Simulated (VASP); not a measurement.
A run of VASP 6.6.1 is set up as follows.

Contents of POSCAR:

```
GaN
1.0
    0.0000000000      2.2535006075      2.2535006075
    2.2535006075      0.0000000000      2.2535006075
    2.2535006075      2.2535006075      0.0000000000
Ga N
1 1
Direct
   -0.0336264488     -0.0336264488     -0.0336264488
    0.7500000000      0.7500000000      0.7500000000
```

File INCAR.step1:

```
SYSTEM = GaN
ALGO = Normal
EDIFF = 1E-4
ENCUT = 520
GGA = PE
ISMEAR = 0
LASPH = .TRUE.
LCHARG = .FALSE.
LREAL = .FALSE.
LWAVE = .TRUE.
NBANDS = 16
NELM = 100
PREC = Accurate
SIGMA = 0.2
```

File INCAR.step2:

```
SYSTEM = GaN
ALGO = Normal
EDIFF = 1E-6
ENCUT = 520
ISIF = 2
ISMEAR = 0
ISTART = 1
LASPH = .TRUE.
LCHARG = .TRUE.
LELF = .TRUE.
LMIXTAU = .TRUE.
LREAL = .FALSE.
LVHAR = .TRUE.
LWAVE = .FALSE.
METAGGA = R2SCAN
NBANDS = 16
NELM = 100
PREC = Accurate
SIGMA = 0.2
```

The input KPOINTS:

```
k-points
0
G
  10 10 10
  0 0 0
```

Potentials or basis: VASP PAW PBE potentials, release 64 (Ga_d, N).

Command:

```sh
$ cat potpaw_PBE.64/Ga_d/POTCAR potpaw_PBE.64/N/POTCAR > POTCAR
$ cp INCAR.step1 INCAR
$ mpirun -np 1 vasp_std > vasp.out
$ cp INCAR.step2 INCAR
$ mpirun -np 1 vasp_std > vasp.out
```

(1) Predict the pressure.

(2) Predict the largest force.

(3) What does it give for the band gap on the k mesh?

Results:

(1) 10.7 GPa.

(2) 6.362 eV/Å.

(3) 1.88 eV.

Caveat: the cell differs from its parent crystal (all Ga atoms moved +0.263 Å, as atom 1 towards its neighbour atom 2 (N) at 1.952 Å); the cell stands under pressure; the PAW data sets were made with another functional, which shifts forces and pressure a little.

The r2SCAN single point behind this (2 atoms in its input) took 2 min (wall time) on one MPI rank of Intel Xeon 8259CL. The host was shared with other jobs.
